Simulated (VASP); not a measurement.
A run of VASP 6.6.1:

Contents of INCAR:

```
SYSTEM = Si2Sn
ALGO = Normal
EDIFF = 1E-6
ENCUT = 500
GGA = PE
GGA_COMPAT = .FALSE.
ISIF = 2
ISMEAR = 1
LASPH = .TRUE.
LCHARG = .FALSE.
LREAL = .FALSE.
LWAVE = .FALSE.
NBANDS = 31
NELM = 120
PREC = Accurate
SIGMA = 0.2
```

Contents of KPOINTS:

```
k-points
0
G
  6 6 2
  0 0 0
```

Contents of POSCAR:

```
Si2Sn
1.0
    4.0183912591      0.0000000000      0.0000000000
   -2.0091956296      3.4800289127      0.0000000000
    0.0000000000      0.0000000000     10.3416757111
Si Sn
4 2
Direct
    0.3333333333      0.6666666667      0.6785892555
    0.0000000000      0.0000000000      0.3862205736
    0.0000000000      0.0000000000      0.6137794264
    0.6666666667      0.3333333333      0.3214107445
    0.6666666667      0.3333333333      0.0703173589
    0.3333333333      0.6666666667      0.9296826411
```

Potentials or basis: VASP PAW PBE potentials, release 64 (Si, Sn_d).

The run is started by

```sh
$ cat potpaw_PBE.64/Si/POTCAR potpaw_PBE.64/Sn_d/POTCAR > POTCAR
$ mpirun -np 1 vasp_std > vasp.out
```

Hardware: 1 thread of Intel Xeon 8481C, with other jobs on the host.

Problem. How long does it take, and how much memory?

Solution. Wall time 81 s on 1 thread of Intel Xeon 8481C (shared host), peak memory 0.26 GiB. Counts: scf iterations 13, k points 14.
